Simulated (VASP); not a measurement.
Set up this calculation in VASP 6.6.1, as the native input.

```
Task                   : single point
Functional             : PBE
Potentials or basis    : VASP PAW PBE potentials, release 64 (Li_sv, Nb_sv, O)
Cutoff                 : 520 eV
k mesh                 : 6 × 6 × 6
Occupations            : gaussian, width 0.05 eV
Spin                   : no spin polarisation
Dipole correction      : no
Further INCAR settings : ALGO = Normal; EDIFF = 1e-06; NBANDS = 45
```

The structure of LiNbO3 lies in POSCAR:

```
LiNbO3
1.0
    2.5506000000      1.4725895967      4.6751000000
   -2.5506000000      1.4725895967      4.6751000000
    0.0000000000     -2.9451791931      4.6751000000
Li Nb O
2 2 6
Direct
    0.2500000000      0.2500000000      0.2500000000
    0.7500000000      0.7500000000      0.7500000000
    0.0000000000      0.0000000000      0.0000000000
    0.5000000000      0.5000000000      0.5000000000
    0.1303353734      0.3696646266      0.7500000000
    0.7500000000      0.1303353734      0.3696646266
    0.3696646266      0.7500000000      0.1303353734
    0.8696646266      0.6303353734      0.2500000000
    0.2500000000      0.8696646266      0.6303353734
    0.6303353734      0.2500000000      0.8696646266
```

The input as run:

INCAR

```
SYSTEM = LiNbO3
ALGO = Normal
EDIFF = 1E-6
ENCUT = 520
GGA = PE
ISIF = 2
ISMEAR = 0
LASPH = .TRUE.
LCHARG = .TRUE.
LELF = .TRUE.
LREAL = .FALSE.
LVHAR = .TRUE.
LWAVE = .FALSE.
NBANDS = 45
NELM = 80
PREC = Accurate
SIGMA = 0.05
```

KPOINTS

```
k-points
0
G
  6 6 6
  0 0 0
```

Potentials or basis: VASP PAW PBE potentials, release 64 (Li_sv, Nb_sv, O).

Command:

```bash
$ cat potpaw_PBE.64/Li_sv/POTCAR potpaw_PBE.64/Nb_sv/POTCAR potpaw_PBE.64/O/POTCAR > POTCAR
$ mpirun -np 1 vasp_std > vasp.out
```

Results of the run:

```
Largest force          : 0.260 eV/Å
Band gap on the k mesh : 2.54 eV (least direct gap 2.73 eV)
```

It took 3.5 min on 1 thread of AMD EPYC 9R14 (Zen 4) (shared host), peak memory 0.28 GiB.
